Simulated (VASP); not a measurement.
# Al3InN4 (P1) in VASP: single point with PBEsol

Aim: the single point of Al3InN4 with PBEsol.

Everything below comes from runs of VASP 6.6.1. Logs are shortened: lines on timing, memory, paths and dates and some standing lists are left out, and cuts for length are marked.

### 1 The cell of the first run

The typed cell holds 16 atoms: a = 5.552 Å, b = 6.086 Å, c = 6.461 Å, α = 105.27°, β = 89.95°, γ = 117.48°.

### 2 Single point, PBEsol

The input, INCAR:

```
PREC = Accurate
ENCUT = 600
EDIFF = 1E-6
ISMEAR = 0
SIGMA = 0.02
LREAL = F
LASPH = T
NELM = 120
ALGO = Normal
ISIF = 2
LWAVE = F
LCHARG = F
GGA = PS
NBANDS = 56
GGA_COMPAT = F
```

The input, KPOINTS:

```
Automatic mesh
0
Gamma
  6 6 6
```

The input, POSCAR:

```
Al3InN4
1.0
    4.8088841203     -2.7738250412      0.0167682602
   -3.2223834523      0.0025219868     -5.1630510962
    3.2326235358      5.5938914243     -0.0091138041
In Al N
2 6 8
Direct
    0.3287398402      0.0056839948     -0.0018243553
    0.9203563640      0.4968805386      0.1297753264
    0.8243004798     -0.0103836841      0.2562466445
    0.3363442176      0.0059681956      0.5053992461
    0.8391291622     -0.0006883410      0.7392091188
    0.4127289956      0.5015742827      0.3868759607
    0.9125555530      0.4927794312      0.6197277813
    0.4223948151      0.5084436107      0.8667886615
    0.6088756600      0.6166712472      0.1579649965
    0.1640049640      0.6366018790      0.4340704157
    0.6549781328      0.6230148526      0.6514429407
    0.1406208909      0.5970779159      0.8756484201
    0.7467494155      0.0861108734      0.0211053361
    0.2136275804      0.1259938095      0.3056768781
    0.7205223791      0.1182019882      0.5270259818
    0.2260715496      0.1400694055      0.7608666469
```

Potentials or basis: VASP PAW PBE potentials, release 64 (In_d, Al, N).

Started as:

```console
$ cat potpaw_PBE.64/In_d/POTCAR potpaw_PBE.64/Al/POTCAR potpaw_PBE.64/N/POTCAR > POTCAR
$ mpirun -np 1 vasp_std > vasp.out
```

OUTCAR:

```text
PREC = Accurate
   ENCUT = 600
   EDIFF = 1E-6
   ISMEAR = 0
   LREAL = F
   LASPH = T
   NELM = 120
   ISIF = 2
   GGA = PS

 ion  position               nearest neighbor table
   1  0.329  0.006  0.998-  16 2.11  12 2.11  14 2.13  13 2.14   2 3.17   5 3.17   4 3.18   8 3.20
                             8 3.20   6 3.22   2 3.22   7 3.22   3 3.23   3 3.27   4 3.28   5 3.30
   2  0.920  0.497  0.130-  12 2.10  10 2.12  13 2.13   9 2.16   1 3.17   7 3.17   3 3.18   6 3.18
                             4 3.20   3 3.21   1 3.22   5 3.23   8 3.25   6 3.28   8 3.28   7 3.29
   3  0.824  0.990  0.256-  13 1.88  14 1.92  15 1.92   9 1.93   5 3.11   6 3.13   7 3.16   8 3.16
                             4 3.18   2 3.18   2 3.21   6 3.21   4 3.22   1 3.23   1 3.27   5 3.36
   4  0.336  0.006  0.505-  16 1.87  14 1.90  15 1.91  10 1.91   7 3.11   5 3.13   6 3.15   8 3.15
                             3 3.18   1 3.18   6 3.19   5 3.20   7 3.20   2 3.20   3 3.22   1 3.28
   5  0.839  0.999  0.739-  13 1.90  16 1.90  11 1.94  15 1.95   3 3.11   6 3.12   4 3.13   8 3.14
                             7 3.14   1 3.17   8 3.19   7 3.19   4 3.20   2 3.23   1 3.30   3 3.36
   6  0.413  0.502  0.387-  10 1.89  11 1.92   9 1.92  14 1.94   8 3.09   5 3.12   3 3.13   7 3.14
                             4 3.15   2 3.18   7 3.19   4 3.19   3 3.21   1 3.22   2 3.28
   7  0.913  0.493  0.620-  12 1.86  10 1.89  11 1.92  15 1.93   4 3.11   5 3.14   6 3.14   3 3.16
                             2 3.17   8 3.18   6 3.19   5 3.19   8 3.20   4 3.20   1 3.22   2 3.29
   8  0.422  0.508  0.867-  12 1.87  16 1.90   9 1.94  11 1.94   6 3.09   5 3.14   4 3.15   3 3.16
                             7 3.18   5 3.19   7 3.20   1 3.20   1 3.20   2 3.25   2 3.28
   9  0.609  0.617  0.158-   6 1.92   3 1.93   8 1.94   2 2.16
  10  0.164  0.637  0.434-   7 1.89   6 1.89   4 1.91   2 2.12
  11  0.655  0.623  0.651-   7 1.92   6 1.92   8 1.94   5 1.94
  12  0.141  0.597  0.876-   7 1.86   8 1.87   2 2.10   1 2.11
  13  0.747  0.086  0.021-   3 1.88   5 1.90   2 2.13   1 2.14
  14  0.214  0.126  0.306-   4 1.90   3 1.92   6 1.94   1 2.13
  15  0.721  0.118  0.527-   4 1.91   3 1.92   7 1.93   5 1.95
  16  0.226  0.140  0.761-   4 1.87   5 1.90   8 1.90   1 2.11

  LATTYP: Found a triclinic cell.
 ALAT       =     6.0861201184
 B/A-ratio  =     0.9121663720
 C/A-ratio  =     1.0615582125
 COS(alpha) =     0.0007996989
 COS(beta)  =     0.2633601051
 COS(gamma) =     0.4614035985

  Lattice vectors:

 A1 = (   3.2223834523,  -0.0025219868,   5.1630510962)
 A2 = (   4.8088841203,  -2.7738250412,   0.0167682602)
 A3 = (   3.2326235358,   5.5938914243,  -0.0091138041)

Analysis of symmetry for initial positions (statically):
=====================================================================
 Subroutine PRICEL returns:
 Original cell was already a primitive cell.

 Routine SETGRP: Setting up the symmetry group for a
 triclinic supercell.

 Subroutine GETGRP returns: Found  1 space group operations
 (whereof  1 operations were pure point group operations)
 out of a pool of  2 trial point group operations.

The static configuration has the point symmetry C_1 .

Analysis of symmetry for dynamics (positions and initial velocities):
=====================================================================
 Subroutine PRICEL returns:
 Original cell was already a primitive cell.

 Routine SETGRP: Setting up the symmetry group for a
 triclinic supercell.

 Subroutine GETGRP returns: Found  1 space group operations
 (whereof  1 operations were pure point group operations)
 out of a pool of  2 trial point group operations.

The dynamic configuration has the point symmetry C_1 .

 Subroutine INISYM returns: Found  1 space group operations
 (whereof  1 operations are pure point group operations),
 and found     1 'primitive' translations

----------------------------------------------------------------------------------------

                                     Primitive cell

  volume of cell :     184.9627

  direct lattice vectors                    reciprocal lattice vectors
     4.808884120 -2.773825041  0.016768260     0.156147859 -0.090394289 -0.097499761
    -3.222383452  0.002521987 -5.163051096     0.000370452 -0.000530013 -0.193915391
     3.232623536  5.593891424 -0.009113804     0.077428372  0.133943142 -0.048259469

  length of vectors
     5.551554108  6.086120118  6.460770794     0.205084092  0.193916470  0.162064476

  position of ions in fractional coordinates (direct lattice)
     0.328739840  0.005683995  0.998175645
     0.920356364  0.496880539  0.129775326
     0.824300480  0.989616316  0.256246645
     0.336344218  0.005968196  0.505399246
     0.839129162  0.999311659  0.739209119
     0.412728996  0.501574283  0.386875961
[... 8 lines left out ...]
     0.720522379  0.118201988  0.527025982
     0.226071550  0.140069406  0.760866647

  ion indices of the primitive-cell ions
   primitive index   ion index
                 1           1
                 2           2
                 3           3
                 4           4
                 5           5
                 6           6
[... 8 lines left out ...]
                15          15
                16          16

----------------------------------------------------------------------------------------

 KPOINTS: Automatic mesh

Automatic generation of k-mesh.
 Grid dimensions read from file:
 generate k-points for:    6    6    6

 Generating k-lattice:

  Cartesian coordinates                     Fractional coordinates (reciprocal lattice)
     0.026024643 -0.015065715 -0.016249960     0.166666667 -0.000000000  0.000000000
     0.000061742 -0.000088336 -0.032319232     0.000000000  0.166666667 -0.000000000
     0.012904729  0.022323857 -0.008043245     0.000000000 -0.000000000  0.166666667

  Length of vectors
     0.034180682  0.032319412  0.027010746

  Shift w.r.t. Gamma in fractional coordinates (k-lattice)
     0.000000000  0.000000000  0.000000000

 Subroutine IBZKPT returns following result:
 ===========================================

 Found    112 irreducible k-points:

 Following reciprocal coordinates:
            Coordinates               Weight
  0.000000  0.000000  0.000000      1.000000
  0.166667 -0.000000 -0.000000      2.000000
  0.333333 -0.000000  0.000000      2.000000
  0.500000  0.000000 -0.000000      1.000000
  0.000000  0.166667  0.000000      2.000000
  0.166667  0.166667 -0.000000      2.000000
[... 16 lines left out ...]
  0.333333  0.000000  0.166667      2.000000
  0.500000  0.000000  0.166667      2.000000
 [... further k-points ...]
   k-points           NKPTS =    112   k-points in BZ     NKDIM =    112   number of bands    NBANDS=     56
   number of dos      NEDOS =    301   number of ions     NIONS =     16
   total plane-waves  NPLWV = 129600
   dimension x,y,z NGX =    48 NGY =   50 NGZ =   54
   dimension x,y,z NGXF=    96 NGYF=  100 NGZF=  108
   ions per type =               2   6   8
   NGX,Y,Z   is equivalent  to a cutoff of  14.37, 13.66, 13.90 a.u.
   NGXF,Y,Z  is equivalent  to a cutoff of  28.75, 27.32, 27.79 a.u.
 SYSTEM =  unknown system
   PREC   = accura    normal or accurate (medium, high low for compatibility)
   ISTART =      0    job   : 0-new  1-cont  2-samecut
   ICHARG =      2    charge: 1-file 2-atom 10-const
   ISPIN  =      1    spin polarized calculation?
   LNONCOLLINEAR =      F non collinear calculations
   LSORBIT =      F    spin-orbit coupling
   LASPH  =      T    aspherical Exc in radial PAW
   ENCUT  =  600.0 eV  44.10 Ry    6.64 a.u.  11.09 12.16 12.90*2*pi/ulx,y,z
   NELM   =    120;   NELMIN=  2; NELMDL= -5     # of ELM steps
   EDIFF  = 0.1E-05   stopping-criterion for ELM
   LREAL  =      F    real-space projection
   EDIFFG = 0.1E-04   stopping-criterion for IOM
   NSW    =      0    number of steps for IOM
   IBRION =     -1    ionic relax: 0-MD 1-quasi-New 2-CG
   NFREE  =      0    steps in history (QN), initial steepest desc. (CG)
   ISIF   =      2    stress and relaxation
   ISYM   =      2    0-nonsym 1-usesym 2-fastsym
   POTIM  = 0.5000    time-step for ionic-motion
   TEBEG  =    0.0;   TEEND  =   0.0 temperature during run
   PSTRESS=    0.0 pullay stress
   NELECT =      84.0000    total number of electrons
   NUPDOWN=      -1.0000    fix difference up-down
   EMIN   =  10.00;   EMAX   =-10.00  energy-range for DOS
   EFERMI =   0.00;   METHOD = LEGACY
   ISMEAR =     0;   SIGMA  =   0.02  broadening in eV -4-tet -1-fermi 0-gaus
   EFERMI_NEDOS =   21; number of points for ismear=-14 and -15
   IALGO  =     38    algorithm
   IMIX   =      4    mixing-type and parameters
     AMIX     =   0.40;   BMIX     =  1.00
     AMIX_MAG =   1.60;   BMIX_MAG =  1.00
  volume/ion in A,a.u.               =      11.56        78.01
  Fermi-wavevector in a.u.,A,eV,Ry     =   1.258365  2.377965 21.544581  1.583482
  Thomas-Fermi vector in A             =   2.391978
   LORBIT       =      0    0 simple, 1 ext, 2 COOP (PROOUT), +10 PAW based schemes
   GGA     = PS    functional components
   LHFCALC =     F    Hartree Fock is set to
   AEXX    =    0.0000 exact exchange contribution
   IVDW    =     0    specifies the selected vdW correction
   LEPSILON=     F    determine dielectric tensor
   LRPA    =     F    only Hartree local field effects (RPA)
 non-spin polarized calculation
 Gauss-broadening in eV      SIGMA  =   0.02
  energy-cutoff  :      600.00
  volume of cell :      184.96
 maximum number of plane-waves:      6202
 NGX is ok and might be reduce to    48
   NGX = 23   NGY = 25   NGZ = 25

 number of electron      83.9999999 magnetization

 Free energy of the ion-electron system (eV)
  ---------------------------------------------------
  ext. energy  EPLUGINS =         0.00000000
  ---------------------------------------------------
  free energy    TOTEN  =      -116.39238108 eV

  energy without entropy =     -116.39238108  energy(sigma->0) =     -116.39238108

 E-fermi :   6.5580     XC(G=0): -11.1451

 val. band max:        6.4457298003   @ k =   0.0000   0.0000   0.0000
 cond. band min:       8.7653713912   @ k =   0.0000   0.0000   0.0000
 fundamental gap:      2.3196415909
 Fermi energy:         6.5579841244

 k-point     1 :       0.0000    0.0000    0.0000
  band No.  band energies     occupation
      1      -8.7240      2.00000
      2      -8.0307      2.00000
      3      -7.7852      2.00000
      4      -7.5345      2.00000
      5      -7.5002      2.00000
      6      -7.3051      2.00000
[... 46 lines left out ...]
     53      14.4951      0.00000
     54      14.6125      0.00000

 k-point     2 :       0.1667   -0.0000   -0.0000
  band No.  band energies     occupation
      1      -8.6323      2.00000
      2      -8.0323      2.00000
      3      -7.7980      2.00000
      4      -7.5264      2.00000
      5      -7.5012      2.00000
      6      -7.2956      2.00000
[... 46 lines left out ...]
     53      14.5975      0.00000
     54      14.7338      0.00000

 k-point     3 :       0.3333   -0.0000    0.0000
  band No.  band energies     occupation
      1      -8.3904      2.00000
      2      -8.0371      2.00000
      3      -7.8377      2.00000
      4      -7.5358      2.00000
      5      -7.4909      2.00000
      6      -7.3129      2.00000
[... 46 lines left out ...]
     53      14.2590      0.00000
     54      14.8004      0.00000
[... 1084 lines left out ...]
 k-point    23 :       0.3333    0.0000    0.1667
  band No.  band energies     occupation
      1      -8.3204      2.00000
      2      -8.0477      2.00000
      3      -7.8531      2.00000
      4      -7.5648      2.00000
      5      -7.4775      2.00000
      6      -7.2951      2.00000
[... 46 lines left out ...]
     53      14.1364      0.00000
     54      14.8030      0.00000

 k-point    24 :       0.5000    0.0000    0.1667
  band No.  band energies     occupation
      1      -8.1719      2.00000
      2      -8.0364      2.00000
      3      -7.8812      2.00000
      4      -7.5841      2.00000
      5      -7.4663      2.00000
      6      -7.3354      2.00000
[... 46 lines left out ...]
     53      14.2473      0.00000
     54      14.5242      0.00000

 [... further k-points ...]

 [bands above 54 left out]

------------------------ aborting loop because EDIFF is reached ----------------------------------------

  FORCE on cell =-STRESS in cart. coord.  units (eV):
  Direction    XX          YY          ZZ          XY          YZ          ZX
  --------------------------------------------------------------------------------------
  -------------------------------------------------------------------------------------
  Total       -0.0710485     -0.0788704     -0.0775828     -0.0041476     -0.0083084      0.0024743
  in kB       -0.6154339     -0.6831882     -0.6720349     -0.0359269     -0.0719691      0.0214325
  external PRESSURE =      -0.6568857 kB  Pullay stress =       0.0000000 kB

 VOLUME and BASIS-vectors are now :
 -----------------------------------------------------------------------------
  energy-cutoff  :      600.00
  volume of cell :      184.96
      direct lattice vectors                 reciprocal lattice vectors
     4.808884120 -2.773825041  0.016768260     0.156147859 -0.090394289 -0.097499761
    -3.222383452  0.002521987 -5.163051096     0.000370452 -0.000530013 -0.193915391
     3.232623536  5.593891424 -0.009113804     0.077428372  0.133943142 -0.048259469

 POSITION                                       TOTAL-FORCE (eV/Angst)
 -----------------------------------------------------------------------------------
      4.78928      4.67183     -0.03293        -0.003392     -0.000712      0.001033
      3.24426     -1.82571     -2.55117         0.002626     -0.004689     -0.002646
      1.60339     -0.85055     -5.09795        -0.000844     -0.000307     -0.002251
      3.23197      1.89420     -0.02978         0.002414     -0.000233      0.002559
      3.20469      1.80998     -5.15216        -0.000862      0.001330     -0.002591
      1.61913      1.02057     -2.58626         0.000150     -0.000169      0.001139
[... 8 lines left out ...]
      4.78769      0.94982     -0.60300        -0.000215     -0.001454      0.001081
      3.09539      3.62948     -0.72633        -0.008081     -0.005448     -0.004512
 -----------------------------------------------------------------------------------
    total drift:                               -0.000163     -0.001205     -0.000872

  FREE ENERGIE OF THE ION-ELECTRON SYSTEM (eV)
  ---------------------------------------------------
  free  energy   TOTEN  =      -116.3923810765 eV

  energy  without entropy=     -116.3923810765  energy(sigma->0) =     -116.39238108
```

Wall time 30 min (1 thread of Intel Xeon Platinum 8488C (Sapphire Rapids), shared host); peak memory 1.1 GiB.

What came out:

```
Free energy            : -116.3924 eV
Pressure               : -0.1 GPa
Largest force          : 0.016 eV/Å
Band gap on the k mesh : 2.32 eV
```

Forces on the atoms (eV/Å):
```
In  -0.003 -0.001  0.001
In   0.003 -0.005 -0.003
Al  -0.001  0.000 -0.002
Al   0.002  0.000  0.003
Al  -0.001  0.001 -0.003
Al   0.000  0.000  0.001
Al  -0.001  0.002 -0.001
Al   0.001  0.001 -0.002
N   -0.009  0.006 -0.003
N    0.006  0.005 -0.006
N    0.000 -0.001  0.002
N   -0.001 -0.008  0.009
N    0.010 -0.004  0.011
N    0.001  0.011 -0.005
N    0.000 -0.001  0.001
N   -0.008 -0.005 -0.005
```

Levels at points of the mesh, in eV from the valence-band top:
```csv
k point,band 40,band 41,band 42,band 43,band 44,band 45
"(0.00, 0.00, 0.00)",-0.36,-0.26,0.00,2.32,4.29,4.56
"(0.50, 0.00, 0.00)",-0.72,-0.61,-0.48,3.93,4.17,4.66
"(0.00, 0.50, 0.00)",-0.60,-0.53,-0.40,4.19,4.25,5.06
"(0.50, 0.50, 0.00)",-0.85,-0.53,-0.30,4.11,4.53,4.59
"(0.00, 0.00, 0.50)",-0.69,-0.68,-0.10,3.98,4.62,5.47
"(0.50, 0.00, 0.50)",-0.85,-0.69,-0.53,4.37,4.80,5.37
"(0.00, 0.50, 0.50)",-0.99,-0.88,-0.74,4.46,4.72,5.03
"(0.50, 0.50, 0.50)",-1.01,-0.89,-0.28,4.35,5.01,5.27
```

Caveat: the PAW data sets were made with another functional, which shifts forces and pressure a little; spin-orbit coupling is left out, which moves the levels of the heavy elements. A k mesh can miss the band edges.
